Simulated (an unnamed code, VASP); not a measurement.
## TiHgS3: VASP beside the unnamed code

Contents of INCAR:

```
SYSTEM = TiHgS3
PREC     = Accurate       ! precision mode
ENCUT    = 500            ! plane-wave cutoff, eV
EDIFF    = 1E-6           ! SCF threshold, eV
ISMEAR   = 0              ! smearing method
SIGMA    = 0.05           ! smearing width, eV
LREAL    = .FALSE.        ! projectors in reciprocal space
LASPH    = .TRUE.         ! aspherical terms in the spheres
NELM     = 120            ! most SCF steps
ALGO     = Normal         ! electronic algorithm
ISIF     = 2              ! what is computed and relaxed
LWAVE    = .FALSE.        ! write WAVECAR
LCHARG   = .FALSE.        ! write CHGCAR
GGA      = CA             ! functional
NBANDS   = 29             ! bands
GGA_COMPAT= .FALSE.
```

Contents of KPOINTS:

```
regular mesh
0
G
  4 4 4
  0 0 0
```

Contents of POSCAR:

```
TiHgS3
1.0
    4.6348830651      0.0000000000      0.0000000000
    0.0000000000      4.6348830651      0.0000000000
    0.0000000000      0.0000000000      4.6348830651
Hg Ti S
1 1 3
Direct
    0.0000000000      0.0000000000      0.0000000000
    0.5000000000      0.5000000000      0.5000000000
    0.5000000000      0.5000000000      0.0000000000
    0.5000000000      0.0000000000      0.5000000000
    0.0000000000      0.5000000000      0.5000000000
```

Input for the unnamed code:

```yaml
crystal:
  lattice:
    - [4.6348830651, 0.0, 0.0]
    - [0.0, 4.6348830651, 0.0]
    - [0.0, 0.0, 4.6348830651]
  atoms:
    - { symbol: Hg, position: [0.0, 0.0, 0.0] }
    - { symbol: Ti, position: [0.5, 0.5, 0.5] }
    - { symbol: S, position: [0.5, 0.5, 0.0] }
    - { symbol: S, position: [0.5, 0.0, 0.5] }
    - { symbol: S, position: [0.0, 0.5, 0.5] }
basis:
  ecutwfc: 420
kpoints:
  mp_grid: { grid: [4, 4, 4] }
hamiltonian:
  xc: lda
scf:
  occupations: { method: gaussian, width: 0.05 }
output:
  forces: true
  stress: true
  eigenvalues: true
```

Alike in both runs: task single point; functional LDA; k mesh 4 × 4 × 4; occupations gaussian, width 0.05 eV; no spin polarisation.

```csv
,VASP,unnamed code
version,VASP 6.6.1,unnamed code
potentials or method,"VASP PAW LDA potentials, release 64 (Hg, Ti_sv, S)","scalar-relativistic, plane waves, PAW"
plane-wave cutoff (eV),500,420
valence electrons in the cell,42,50
```

```tsv
	VASP	unnamed code	unnamed code less VASP
gap on the k mesh at the Fermi level (eV)	none	none	-
pressure (GPa)	0.2	0.2	-0.07
```

LDA's correlation is that of Perdew and Zunger in VASP and of Perdew and Wang (1992) in the unnamed code. A gap of «none» marks a metal or a gap that the smearing closes. VASP's potentials hold 42 valence electrons a cell and the unnamed code's 50, so a difference there can come from the potentials and not from the codes.

Spin-orbit coupling is off throughout.

Cost of the runs:

- unnamed code: 3.5 s of wall time on 1 thread (processor not recorded), started by `dft run input.yaml --threads 1 --pin off --max-ram 1228MiB --backend cpu --events-out ev --progress --plain --runs-dir out`.

Each run was timed once on a host shared with other jobs, which can slow it. A time includes anything else that the run computed. The unnamed code was a development build. These times show the scale of the cost.
